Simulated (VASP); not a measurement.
Al3GaN4:

```xyz
64
Lattice="8.8156 0.0000 0.0000 0.0000 8.8156 0.0000 0.0000 0.0000 8.8156" Properties=species:S:1:pos:R:3 pbc="T T T"
Al    8.8103    8.8105    8.8102
Al    0.0458    0.0080    4.4070
Al    8.8143    4.4017    8.8008
Al    8.7998    4.4305    4.4033
Al    4.3854    0.0193    8.7901
Al    4.3821    0.0020    4.4292
Al    2.2209    2.1797    0.0234
Al    2.2128    6.6065    8.8078
Al    6.5815    2.2323    0.0103
Al    6.5994    2.1906    4.4148
Al    6.6467    6.6368    8.8086
Al    6.6118    6.6025    4.4086
Al    2.1995    4.4081    2.1824
Al    2.2306    4.3890    6.6028
Al    6.6074    8.8130    2.2163
Al    6.6057    8.8137    6.6298
Al    6.5954    4.4353    2.2128
Al    6.6054    4.3909    6.5833
Al    0.0395    2.1877    6.6122
Al    8.7954    6.5945    6.6407
Al    4.4067    2.2150    2.2361
Al    4.4172    2.2209    6.5629
Al    4.4011    6.6279    2.2049
Al    4.4262    6.5895    6.6334
Ga    4.4599    4.3981    8.8040
Ga    4.4173    4.4155    4.3661
Ga    2.1916    2.1856    4.3808
Ga    2.2055    6.5840    4.4165
Ga    2.2248    0.0026    2.1945
Ga    2.2137    8.7912    6.6403
Ga    0.0022    2.1985    2.1960
Ga    8.7893    6.6003    2.1827
N     1.1061    1.0864    1.0913
N     1.1082    1.1275    5.4788
N     1.0798    5.4970    1.1062
N     1.0504    5.4967    5.5378
N     5.5093    1.1526    1.0887
N     5.5018    1.1096    5.5257
N     5.5149    5.4884    1.0759
N     5.5030    5.4929    5.5259
N     3.3118    3.3201    1.1355
N     3.3053    3.3583    5.4637
N     3.3207    7.7086    1.0894
N     3.3345    7.6985    5.5251
N     7.6999    3.2854    1.1339
N     7.7057    3.3123    5.5105
N     7.7401    7.7265    1.1224
N     7.7333    7.7266    5.5385
N     3.3188    1.0838    3.3065
N     3.2763    1.1409    7.7283
N     3.2925    5.4798    3.2988
N     3.3330    5.5186    7.7525
N     7.7007    1.1206    3.3117
N     7.6977    1.1119    7.7343
N     7.6950    5.5554    3.2890
N     7.6874    5.5067    7.7035
N     1.0999    3.3079    3.3243
N     1.1136    3.2905    7.7029
N     1.1125    7.7019    3.2969
N     1.1160    7.7220    7.7146
N     5.4594    3.2984    3.2943
N     5.5170    3.2793    7.6843
N     5.4836    7.7076    3.3525
N     5.4870    7.7293    7.6822
```

- Program: VASP 6.6.1
- Task: relaxation of volume and atoms at fixed shape
- Functional: PBEsol
- Potentials or basis: VASP PAW PBE potentials, release 64 (Al, Ga_d, N)
- Cutoff: 700 eV
- k mesh: 1 × 1 × 1, shifted
- Occupations: fermi-dirac, width 0.05 eV
- Spin: no spin polarisation

At the start: pressure 0.3 GPa; volume 10.70 Å³/atom.

Question: How do energy, volume and symmetry change on relaxing?

Answer: Over 14 steps the energy falls by 20.3 meV/atom and the volume is 10.69 Å³/atom (-0.1 %); space group P1 (No. 1, to 0.1 Å) before and after.

Step by step:
| step | energy change (eV) | largest force (eV/Å) | pressure (GPa) | volume (Å³) |
| --- | --- | --- | --- | --- |
| 1 | 0.0000 | 2.0564 | 0.31 | 685.11 |
| 2 | -1.0478 | 0.8806 | -0.76 | 687.15 |
| 3 | -1.0947 | 0.6443 | -0.68 | 686.79 |
| 4 | -1.2302 | 0.3458 | 0.46 | 682.68 |
| 5 | -1.2349 | 0.2957 | 0.27 | 683.31 |
| 6 | -1.2764 | 0.1569 | 0.04 | 684.05 |
| 7 | -1.2767 | 0.1616 | 0.03 | 684.12 |
| 8 | -1.2883 | 0.0727 | -0.08 | 684.48 |
| 9 | -1.2887 | 0.0789 | -0.11 | 684.56 |
| 10 | -1.2932 | 0.0515 | 0.06 | 683.98 |
| 11 | -1.2935 | 0.0614 | 0.11 | 683.79 |
| 12 | -1.2954 | 0.0305 | -0.04 | 684.32 |
| 13 | -1.2955 | 0.0339 | -0.08 | 684.47 |
| 14 | -1.2963 | 0.0186 | 0.03 | 684.09 |

Final structure:
```
CELL_PARAMETERS angstrom
8.81125 0.00000 0.00000
0.00000 8.81125 0.00000
0.00000 0.00000 8.81125
ATOMIC_POSITIONS crystal
Al 0.99781 0.99982 0.99842
Al 0.99684 0.99987 0.50129
Al 0.99907 0.49988 0.99823
Al 0.99776 0.49986 0.50159
Al 0.50175 0.99996 0.99957
Al 0.50282 0.99998 0.50042
Al 0.24981 0.25073 0.99900
Al 0.24967 0.74928 0.99898
Al 0.74980 0.24913 0.99904
Al 0.74981 0.24931 0.50086
Al 0.74989 0.75049 0.99890
Al 0.74988 0.75078 0.50072
Al 0.24967 0.49984 0.24827
Al 0.24846 0.50004 0.75148
Al 0.74843 0.99990 0.24960
Al 0.74999 0.99997 0.75021
Al 0.74994 0.49991 0.24957
Al 0.75112 0.49995 0.75022
Al 0.99796 0.25059 0.75102
Al 0.99779 0.74945 0.75075
Al 0.50166 0.24951 0.24885
Al 0.50170 0.24935 0.75071
Al 0.50157 0.75077 0.24903
Al 0.50168 0.75046 0.75118
Ga 0.50071 0.50012 0.99996
Ga 0.50215 0.50030 0.50030
Ga 0.24995 0.25089 0.50089
Ga 0.24991 0.74914 0.50113
Ga 0.25141 0.00008 0.24827
Ga 0.24987 0.00008 0.75197
Ga 0.99787 0.25062 0.24910
Ga 0.99805 0.74920 0.24887
N 0.12409 0.12488 0.11845
N 0.11850 0.12498 0.62561
N 0.12708 0.62193 0.12121
N 0.12106 0.62209 0.62871
N 0.62570 0.12518 0.12442
N 0.62564 0.12519 0.62587
N 0.62892 0.62830 0.12762
N 0.62897 0.62842 0.62902
N 0.37262 0.37164 0.12787
N 0.37591 0.37585 0.63197
N 0.37862 0.87160 0.12065
N 0.38135 0.87552 0.62561
N 0.87109 0.37844 0.12080
N 0.87420 0.37460 0.62546
N 0.87116 0.87837 0.12184
N 0.87446 0.87490 0.62602
N 0.38150 0.12524 0.37562
N 0.37882 0.12842 0.87867
N 0.37557 0.62490 0.36871
N 0.37272 0.62799 0.87169
N 0.87125 0.12198 0.37755
N 0.87437 0.12507 0.87477
N 0.87114 0.62206 0.37841
N 0.87421 0.62516 0.87551
N 0.12413 0.38142 0.37514
N 0.12434 0.37469 0.87504
N 0.12168 0.87828 0.37767
N 0.12115 0.87166 0.87814
N 0.62871 0.37166 0.37203
N 0.62856 0.37257 0.87205
N 0.62552 0.87479 0.37522
N 0.62578 0.87559 0.87504
```

Caveat: the PAW data sets were made with another functional, which shifts forces and pressure a little.

Timing: the PBEsol cell relaxation behind this (64 atoms in its input) needed 69 min on one MPI rank of Intel Xeon 6975P-C (Granite Rapids). The command was `mpirun -np 1 vasp_std > vasp.out`. The host was shared with other jobs, which can slow a run.
